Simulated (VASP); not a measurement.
# GdO (Pm-3m) in VASP: notebook

The runs below take GdO through single point, with PBE.

Program: VASP 6.6.1. These are calculated values, not measurements. Logs are shortened: lines on timing, memory, paths and dates and some standing lists are left out, and cuts for length are marked.

## (1) The cell of the first run

Symmetry: Pm-3m, No. 221, cubic system. The conventional cell has a = 2.802 Å, b = 2.802 Å, c = 2.802 Å, α = 90.00°, β = 90.00°, γ = 90.00°. Within 3.2 Å of Gd (site symmetry m-3m) lie 8 O at 2.43 Å and 6 Gd at 2.80 Å. Within 3.2 Å of O (site symmetry m-3m) lie 8 Gd at 2.43 Å and 6 O at 2.80 Å.

## (2) Single point, PBE

File INCAR:

```
  PREC = Accurate
  ENCUT = 800
  EDIFF = 1E-6
  ISMEAR = -1
  SIGMA = 0.05
  LREAL = False
  LASPH = True
  NELM = 300
  ALGO = All
  ISIF = 2
  LWAVE = False
  LCHARG = True
  GGA = PE
  LVHAR = True
  NBANDS = 19
  GGA_COMPAT = False
  LMAXMIX = 6
  ISEARCH = 1
  KPAR = 4
```

File KPOINTS:

```
Automatic mesh
0
Gamma
  9 9 9
```

File POSCAR:

```
GdO
1.0
    2.8018137600      0.0000000000      0.0000000000
    0.0000000000      2.8018137600      0.0000000000
    0.0000000000      0.0000000000      2.8018137600
Gd O
1 1
Direct
    0.0000000000      0.0000000000      0.0000000000
    0.5000000000      0.5000000000      0.5000000000
```

Potentials or basis: VASP PAW PBE potentials, release 64 (Gd, O).

Started as:

```bash
$ cat potpaw_PBE.64/Gd/POTCAR potpaw_PBE.64/O/POTCAR > POTCAR
$ mpirun -np 4 vasp_std > vasp.out
```

OUTCAR:

```text
PREC = Accurate
   ENCUT = 800
   EDIFF = 1E-6
   ISMEAR = -1
   LREAL = False
   LASPH = True
   NELM = 300
   ISIF = 2
   GGA = PE

 ion  position               nearest neighbor table
   1  0.000  0.000  0.000-   2 2.43   2 2.43   2 2.43   2 2.43   2 2.43   2 2.43   2 2.43   2 2.43

   2  0.500  0.500  0.500-   1 2.43   1 2.43   1 2.43   1 2.43   1 2.43   1 2.43   1 2.43   1 2.43

  LATTYP: Found a simple cubic cell.
 ALAT       =     2.8018137600

  Lattice vectors:

 A1 = (   2.8018137600,   0.0000000000,   0.0000000000)
 A2 = (   0.0000000000,   2.8018137600,   0.0000000000)
 A3 = (   0.0000000000,   0.0000000000,   2.8018137600)

Analysis of symmetry for initial positions (statically):
=====================================================================
 Subroutine PRICEL returns:
 Original cell was already a primitive cell.

 Routine SETGRP: Setting up the symmetry group for a
 simple cubic supercell.

 Subroutine GETGRP returns: Found 48 space group operations
 (whereof 48 operations were pure point group operations)
 out of a pool of 48 trial point group operations.

The static configuration has the point symmetry O_h .

Analysis of symmetry for dynamics (positions and initial velocities):
=====================================================================
 Subroutine PRICEL returns:
 Original cell was already a primitive cell.

 Routine SETGRP: Setting up the symmetry group for a
 simple cubic supercell.

 Subroutine GETGRP returns: Found 48 space group operations
 (whereof 48 operations were pure point group operations)
 out of a pool of 48 trial point group operations.

The dynamic configuration has the point symmetry O_h .

 Subroutine INISYM returns: Found 48 space group operations
 (whereof 48 operations are pure point group operations),
 and found     1 'primitive' translations

----------------------------------------------------------------------------------------

                                     Primitive cell

  volume of cell :      21.9947

  direct lattice vectors                    reciprocal lattice vectors
     2.801813760  0.000000000  0.000000000     0.356911660  0.000000000  0.000000000
     0.000000000  2.801813760  0.000000000     0.000000000  0.356911660  0.000000000
     0.000000000  0.000000000  2.801813760     0.000000000  0.000000000  0.356911660

  length of vectors
     2.801813760  2.801813760  2.801813760     0.356911660  0.356911660  0.356911660

  position of ions in fractional coordinates (direct lattice)
     0.000000000  0.000000000  0.000000000
     0.500000000  0.500000000  0.500000000

  ion indices of the primitive-cell ions
   primitive index   ion index
                 1           1
                 2           2

----------------------------------------------------------------------------------------

 KPOINTS: Automatic mesh

Automatic generation of k-mesh.
 Grid dimensions read from file:
 generate k-points for:    9    9    9

 Generating k-lattice:

  Cartesian coordinates                     Fractional coordinates (reciprocal lattice)
     0.039656851  0.000000000  0.000000000     0.111111111  0.000000000  0.000000000
     0.000000000  0.039656851  0.000000000     0.000000000  0.111111111  0.000000000
     0.000000000  0.000000000  0.039656851     0.000000000  0.000000000  0.111111111

  Length of vectors
     0.039656851  0.039656851  0.039656851

  Shift w.r.t. Gamma in fractional coordinates (k-lattice)
     0.000000000  0.000000000  0.000000000

 Subroutine IBZKPT returns following result:
 ===========================================

 Found     35 irreducible k-points:

 Following reciprocal coordinates:
            Coordinates               Weight
  0.000000  0.000000  0.000000      1.000000
  0.111111  0.000000  0.000000      6.000000
  0.222222  0.000000  0.000000      6.000000
  0.333333  0.000000  0.000000      6.000000
  0.444444  0.000000  0.000000      6.000000
  0.111111  0.111111  0.000000     12.000000
[... 16 lines left out ...]
  0.333333  0.333333  0.111111     24.000000
  0.444444  0.333333  0.111111     48.000000
 [... further k-points ...]
   k-points           NKPTS =     35   k-points in BZ     NKDIM =     35   number of bands    NBANDS=     19
   number of dos      NEDOS =    301   number of ions     NIONS =      2
   total plane-waves  NPLWV =  21952
   dimension x,y,z NGX =    28 NGY =   28 NGZ =   28
   dimension x,y,z NGXF=    56 NGYF=   56 NGZF=   56
   ions per type =               1   1
   NGX,Y,Z   is equivalent  to a cutoff of  16.61, 16.61, 16.61 a.u.
   NGXF,Y,Z  is equivalent  to a cutoff of  33.23, 33.23, 33.23 a.u.
 SYSTEM =  unknown system
   PREC   = accura    normal or accurate (medium, high low for compatibility)
   ISTART =      0    job   : 0-new  1-cont  2-samecut
   ICHARG =      2    charge: 1-file 2-atom 10-const
   ISPIN  =      1    spin polarized calculation?
   LNONCOLLINEAR =      F non collinear calculations
   LSORBIT =      F    spin-orbit coupling
   LASPH  =      T    aspherical Exc in radial PAW
   ENCUT  =  800.0 eV  58.80 Ry    7.67 a.u.   6.46  6.46  6.46*2*pi/ulx,y,z
   NELM   =    300;   NELMIN=  2; NELMDL= -5     # of ELM steps
   EDIFF  = 0.1E-05   stopping-criterion for ELM
   LREAL  =      F    real-space projection
   EDIFFG = 0.1E-04   stopping-criterion for IOM
   NSW    =      0    number of steps for IOM
   IBRION =     -1    ionic relax: 0-MD 1-quasi-New 2-CG
   NFREE  =      0    steps in history (QN), initial steepest desc. (CG)
   ISIF   =      2    stress and relaxation
   ISYM   =      2    0-nonsym 1-usesym 2-fastsym
   POTIM  = 0.5000    time-step for ionic-motion
   TEBEG  =    0.0;   TEEND  =   0.0 temperature during run
   PSTRESS=    0.0 pullay stress
   NELECT =      24.0000    total number of electrons
   NUPDOWN=      -1.0000    fix difference up-down
   EMIN   =  10.00;   EMAX   =-10.00  energy-range for DOS
   EFERMI =   0.00;   METHOD = LEGACY
   ISMEAR =    -1;   SIGMA  =   0.05  broadening in eV -4-tet -1-fermi 0-gaus
   EFERMI_NEDOS =   21; number of points for ismear=-14 and -15
   IALGO  =     58    algorithm
   IMIX   =      4    mixing-type and parameters
     AMIX     =   0.40;   BMIX     =  1.00
     AMIX_MAG =   1.60;   BMIX_MAG =  1.00
  volume/ion in A,a.u.               =      11.00        74.21
  Fermi-wavevector in a.u.,A,eV,Ry     =   1.685412  3.184966 38.648877  2.840612
  Thomas-Fermi vector in A             =   2.768260
   LORBIT       =      0    0 simple, 1 ext, 2 COOP (PROOUT), +10 PAW based schemes
   GGA     = PE    functional components
   LHFCALC =     F    Hartree Fock is set to
   AEXX    =    0.0000 exact exchange contribution
   IVDW    =     0    specifies the selected vdW correction
   LEPSILON=     F    determine dielectric tensor
   LRPA    =     F    only Hartree local field effects (RPA)
 non-spin polarized calculation
  energy-cutoff  :      800.00
  volume of cell :       21.99
 maximum number of plane-waves:      1141
 NGX is ok and might be reduce to    28

 number of electron      23.9999998 magnetization

 Free energy of the ion-electron system (eV)
  ---------------------------------------------------
  ext. energy  EPLUGINS =         0.00000000
  ---------------------------------------------------
  free energy    TOTEN  =       -13.76376778 eV

  energy without entropy =      -13.57329255  energy(sigma->0) =      -13.66853016

 E-fermi :   7.4804     XC(G=0): -13.6171

 val. band max:        7.4786674648   @ k =   0.4444   0.2222   0.0000
 cond. band min:       7.4835715601   @ k =   0.4444   0.3333   0.2222
 fundamental gap:      0.0049040953
 Fermi energy:         7.4803613462

 k-point     1 :       0.0000    0.0000    0.0000
  band No.  band energies     occupation
      1     -35.4025      2.00000
      2     -12.7058      2.00000
      3     -11.8732      2.00000
      4     -11.8732      2.00000
      5     -11.8732      2.00000
      6       3.7220      2.00000
[... 11 lines left out ...]
     18      12.0685      0.00000
     19      17.1669      0.00000

 k-point     2 :       0.1111    0.0000    0.0000
  band No.  band energies     occupation
      1     -35.3503      2.00000
      2     -13.5938      2.00000
      3     -11.8179      2.00000
      4     -11.8179      2.00000
      5     -11.2556      2.00000
      6       3.1404      2.00000
[... 11 lines left out ...]
     18      12.7223      0.00000
     19      16.9384      0.00000

 k-point     3 :       0.2222    0.0000    0.0000
  band No.  band energies     occupation
      1     -35.2150      2.00000
      2     -14.8841      2.00000
      3     -11.6745      2.00000
      4     -11.6745      2.00000
      5     -10.5736      2.00000
      6       1.9350      2.00000
[... 11 lines left out ...]
     18      14.3591      0.00000
     19      16.3846      0.00000

 k-point     4 :       0.3333    0.0000    0.0000
  band No.  band energies     occupation
      1     -35.0549      2.00000
      2     -15.9905      2.00000
      3     -11.5044      2.00000
      4     -11.5044      2.00000
      5     -10.0446      2.00000
      6       0.7712      2.00000
[... 11 lines left out ...]
     18      15.8882      0.00000
     19      16.5665      0.00000

 k-point     5 :       0.4444    0.0000    0.0000
  band No.  band energies     occupation
      1     -34.9465      2.00000
      2     -16.6219      2.00000
      3     -11.3890      2.00000
      4     -11.3890      2.00000
      5      -9.7308      2.00000
      6       0.0689      2.00000
[... 11 lines left out ...]
     18      15.6428      0.00000
     19      15.7361      0.00000
[... 334 lines left out ...]
      2     -15.4116      2.00000
      3     -13.2311      2.00000
      4     -11.8692      2.00000
      5     -10.2473      2.00000
      6       1.4009      2.00000
[... 11 lines left out ...]
     18      13.4053      0.00000
     19      14.7015      0.00000

 k-point    22 :       0.4444    0.2222    0.1111
  band No.  band energies     occupation
      1     -34.7283      2.00000
      2     -15.9210      2.00000
      3     -12.9559      2.00000
      4     -11.7091      2.00000
      5     -10.5918      2.00000
      6       1.3105      2.00000
[... 11 lines left out ...]
     18      14.0283      0.00000
     19      14.5050      0.00000

 k-point    23 :       0.3333    0.3333    0.1111
  band No.  band energies     occupation
      1     -34.6835      2.00000
      2     -15.1160      2.00000
      3     -14.0667      2.00000
      4     -11.7097      2.00000
      5     -10.7899      2.00000
      6       1.3825      2.00000
[... 11 lines left out ...]
     18      13.5903      0.00000
     19      14.6473      0.00000

 k-point    24 :       0.4444    0.3333    0.1111
  band No.  band energies     occupation
      1     -34.5835      2.00000
      2     -15.3157      2.00000
      3     -14.0125      2.00000
      4     -11.5797      2.00000
      5     -11.3321      2.00000
      6       1.5624      2.00000
[... 11 lines left out ...]
     18      13.4639      0.00000
     19      13.8890      0.00000

 [... further k-points ...]

------------------------ aborting loop because EDIFF is reached ----------------------------------------

  FORCE on cell =-STRESS in cart. coord.  units (eV):
  Direction    XX          YY          ZZ          XY          YZ          ZX
  --------------------------------------------------------------------------------------
  -------------------------------------------------------------------------------------
  Total        4.6791817      4.6791817      4.6791817     -0.0000000     -0.0000000      0.0000000
  in kB      340.8495294    340.8495294    340.8495294     -0.0000000     -0.0000000      0.0000000
  external PRESSURE =     340.8495294 kB  Pullay stress =       0.0000000 kB

 VOLUME and BASIS-vectors are now :
 -----------------------------------------------------------------------------
  energy-cutoff  :      800.00
  volume of cell :       21.99
      direct lattice vectors                 reciprocal lattice vectors
     2.801813760  0.000000000  0.000000000     0.356911660  0.000000000  0.000000000
     0.000000000  2.801813760  0.000000000     0.000000000  0.356911660  0.000000000
     0.000000000  0.000000000  2.801813760     0.000000000  0.000000000  0.356911660

 POSITION                                       TOTAL-FORCE (eV/Angst)
 -----------------------------------------------------------------------------------
      0.00000      0.00000      0.00000         0.000000      0.000000      0.000000
      1.40091      1.40091      1.40091         0.000000      0.000000      0.000000
 -----------------------------------------------------------------------------------
    total drift:                                0.000000      0.000000      0.000000

  FREE ENERGIE OF THE ION-ELECTRON SYSTEM (eV)
  ---------------------------------------------------
  free  energy   TOTEN  =       -13.7637677766 eV

  energy  without entropy=      -13.5732536179  energy(sigma->0) =      -13.66851070
```

It took 56 s on 4 MPI ranks of AMD EPYC 7R43 (Zen 3), shared host; peak memory 0.17 GiB.

What came out:

| Property | Result |
| --- | --- |
| Free energy | -13.7638 eV |
| Pressure | 34.1 GPa |
| Band gap on the k mesh | zero (bands 12 and 13 overlap by 0.34 eV) |

Levels at points of the mesh, in eV from the Fermi level:
| k point | band 9 | band 10 | band 11 | band 12 | band 13 | band 14 | band 15 | band 16 |
| --- | --- | --- | --- | --- | --- | --- | --- | --- |
| (0.00, 0.00, 0.00) | -1.56 | -1.56 | -0.26 | -0.26 | -0.26 | 0.04 | 0.55 | 0.55 |

Caveat: the cell stands under pressure; spin-orbit coupling is left out, which moves the levels of the heavy elements; the run has no spin polarisation; semilocal functionals describe open f shells poorly, which spoils levels, moments and volumes. With open d or f shells a metallic result of PBE can be an artefact of self-interaction; +U or a hybrid may open a gap.

## (3) Single point, PBE, collinear spin, ferromagnetic start (10.56 Å³/atom)

This run uses another cell than the first one, of 10.56 Å³/atom.

File INCAR:

```
SYSTEM = GdO
ALGO = Normal
EDIFF = 1E-6
ENCUT = 600
GGA = PE
GGA_COMPAT = .False.
ISIF = 2
ISMEAR = -1
ISPIN = 2
LASPH = .True.
LCHARG = .False.
LMAXMIX = 6
LORBIT = 11
LREAL = .False.
LWAVE = .False.
MAGMOM = 7 0
NBANDS = 23
NELM = 200
PREC = Accurate
SIGMA = 0.05
```

File KPOINTS:

```
k-points
0
Gamma
  9 9 9
  0 0 0
```

File POSCAR:

```
GdO
1.0
    2.7639467700      0.0000000000      0.0000000000
    0.0000000000      2.7639467700      0.0000000000
    0.0000000000      0.0000000000      2.7639467700
Gd O
1 1
Direct
    0.0000000000      0.0000000000      0.0000000000
    0.5000000000      0.5000000000      0.5000000000
```

Potentials or basis: VASP PAW PBE potentials, release 64 (Gd, O).

Started as:

```bash
$ cat potpaw_PBE.64/Gd/POTCAR potpaw_PBE.64/O/POTCAR > POTCAR
$ mpirun -np 1 vasp_std > vasp.out
```

It took 50 s on 1 thread of Intel Xeon 8481C, shared host; peak memory 0.18 GiB.

The run converged. Its results:

| Quantity | Value |
| --- | --- |
| Free energy | -20.0451 eV |
| Pressure | 63.1 GPa |
| Net moment | 6.96 μB per cell |
| Site moments | Gd +6.70; O +0.01 μB |
| Valence electrons inside the program's atomic spheres | Gd 15.73; O 5.09 |

Levels at points of the mesh, in eV from the Fermi level:
Spin up:
```
           k point  band 13  band 14  band 15  band 16  band 17  band 18  band 19  band 20
(0.00, 0.00, 0.00)    -3.52    -3.52    -3.35    -3.35    -3.35     3.41     7.95     7.95
```
Spin down:
| k point | band 6 | band 7 | band 8 | band 9 | band 10 | band 11 |
| --- | --- | --- | --- | --- | --- | --- |
| (0.00, 0.00, 0.00) | -4.71 | -4.71 | -4.71 | -2.59 | -2.59 | 0.52 |

Caveat: the cell stands under pressure; spin-orbit coupling is left out, which moves the levels of the heavy elements; a cell with one magnetic atom can't hold antiferromagnetic order, which such compounds often take; semilocal functionals describe open f shells poorly, which spoils levels, moments and volumes. The state reached can hang on the start; a lower one may exist.

The gap in the log of VASP goes by the Fermi energy; the results here count the filled bands.